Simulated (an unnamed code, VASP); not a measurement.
# SnO2: VASP beside the unnamed code

File POSCAR:

```
SnO2
1.0
    1.6529650576      0.8987472100      4.3549526356
   -1.6529650576      0.8987472100      4.3549526356
    0.0000000000     -1.7974944200      4.3549526356
Sn O
1 2
Direct
    0.5000000000      0.5000000000      0.5000000000
    0.2412464623      0.2412464623      0.2412464623
    0.7587535377      0.7587535377      0.7587535377
```

The input INCAR.step1:

```
SYSTEM = SnO2
PREC = Accurate ; ENCUT = 520
ISMEAR = 0 ; SIGMA = 0.05
LREAL = .False. ; LASPH = .True.
NELM = 60 ; NBANDS = 20
GGA = PE ; ALGO = Normal
EDIFF = 1E-4 ; LWAVE = .True.
LCHARG = .False.
```

INCAR.step2

```
SYSTEM = SnO2
PREC = Accurate ; ENCUT = 520
EDIFF = 1E-7 ; ISMEAR = 0
SIGMA = 0.05 ; LREAL = .False.
LASPH = .True. ; NELM = 60
ALGO = Normal ; ISIF = 2
LWAVE = .False. ; LCHARG = .True.
METAGGA = R2SCAN ; LMIXTAU = .True.
LELF = .True. ; LVHAR = .True.
NBANDS = 20 ; ISTART = 1
```

File KPOINTS:

```
regular mesh
0
Gamma
  12 12 12
  0 0 0
```

Input for the unnamed code:

```yaml
crystal:
  lattice:
    - [1.6529650576, 0.89874721, 4.3549526356]
    - [-1.6529650576, 0.89874721, 4.3549526356]
    - [0.0, -1.79749442, 4.3549526356]
  atoms:
    - { symbol: Sn, position: [0.5, 0.5, 0.5] }
    - { symbol: O, position: [0.2412464623, 0.2412464623, 0.2412464623] }
    - { symbol: O, position: [0.7587535377, 0.7587535377, 0.7587535377] }
basis:
  ecutwfc: 500
kpoints:
  mp_grid: { grid: [12, 12, 12] }
hamiltonian:
  xc: r2scan
scf:
  occupations: { method: gaussian, width: 0.05 }
output:
  forces: true
  stress: true
  eigenvalues: true
  write_density: true
  write_potential: true
  elf: true
  volumetric_format: npy
```

Change from the starting cell: strain +0.0300 x Voigt [1, -1, 0, 0, 0, 0], atoms carried along.

Alike in both runs: task single point; functional r2SCAN; k mesh 12 × 12 × 12; occupations gaussian, width 0.05 eV; no spin polarisation.

```csv
,VASP,unnamed code
version,VASP 6.6.1,unnamed code
potentials or method,"VASP PAW PBE potentials, release 64 (Sn_d, O)","scalar-relativistic, plane waves, PAW"
plane-wave cutoff (eV),520,500
valence electrons in the cell,26,26
```

The unnamed code gave:

- gap on the k mesh at the Fermi level (eV): 2.38
- least direct gap on the mesh (eV): 2.45
- pressure (GPa): 0.7
- traceless stress, the component that is largest in VASP (GPa): 7.13
- rms of the force components (eV/Å): 0.057

Q: What did VASP give for the same quantities?

A: gap on the k mesh at the Fermi level (eV): 2.38; least direct gap on the mesh (eV): 2.45; pressure (GPa): 1.9; traceless stress, the component that is largest in VASP (GPa): 7.66; rms of the force components (eV/Å): 0.089.

VASP's potentials were made for PBE, not for r2SCAN. Atom by atom the forces differ by 0.043 eV/Å (rms over components).

How long it took:

|  | VASP | unnamed code |
| --- | --- | --- |
| wall time | not given | 49 s |
| run on | 1 core | 1 thread |
| processor | Intel Xeon Platinum 8488C (Sapphire Rapids) | Arm Neoverse V1 |
| launch command | `mpirun -np 1 vasp_std > vasp.out` | `dft run input.yaml --threads 1 --pin off --max-ram 2560MiB --backend cpu --events-out ev --progress --plain --runs-dir out` |

Each time is that of a single run on a shared host, so it is rough. A time includes anything else that the run computed. The unnamed code was a development build.
